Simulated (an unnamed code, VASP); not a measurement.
## Tl in VASP and in the unnamed code

```
Tl
1.0
     3.59499    0.00000    0.00000
    -1.79750    3.11336    0.00000
     0.00000    0.00000    5.39058
Tl
2
Direct
  0.33333 0.66667 0.25000
  0.66667 0.33333 0.75000
```

Alike in both runs: functional r2SCAN; k mesh 12 × 12 × 8; occupations gaussian, width 0.1 eV; no spin polarisation.

The unnamed code relaxed the structure, and its values are those at the end. VASP's run is a single point on that final structure, the one shown.

```csv
,VASP,unnamed code
version,VASP 6.6.1,unnamed code
potentials or method,"VASP PAW PBE potentials, release 64 (Tl_d)","scalar-relativistic, plane waves, PAW"
plane-wave cutoff (eV),520,500
valence electrons in the cell,26,26
```

|  | VASP | unnamed code | unnamed code less VASP |
| --- | --- | --- | --- |
| gap on the k mesh at the Fermi level (eV) | none | none | - |
| pressure (GPa) | 0.0 | 0.0 | +0.03 |

VASP's potentials were made for PBE, not for r2SCAN. A gap of «none» marks a metal or a gap that the smearing closes.

Neither program's run includes spin-orbit coupling.

Time and hardware:

- unnamed code: 13 s of wall time on 1 thread of an Intel Xeon 6975P-C (Granite Rapids), started by `dft run input.yaml --threads 1 --pin off --max-ram 2560MiB --backend cpu --events-out ev --progress --plain --runs-dir out`.

Each run was timed once on a shared host, so it is rough. The unnamed code's time covers its whole relaxation, of 2 steps. The unnamed code was a development build. These times show the scale of the cost.
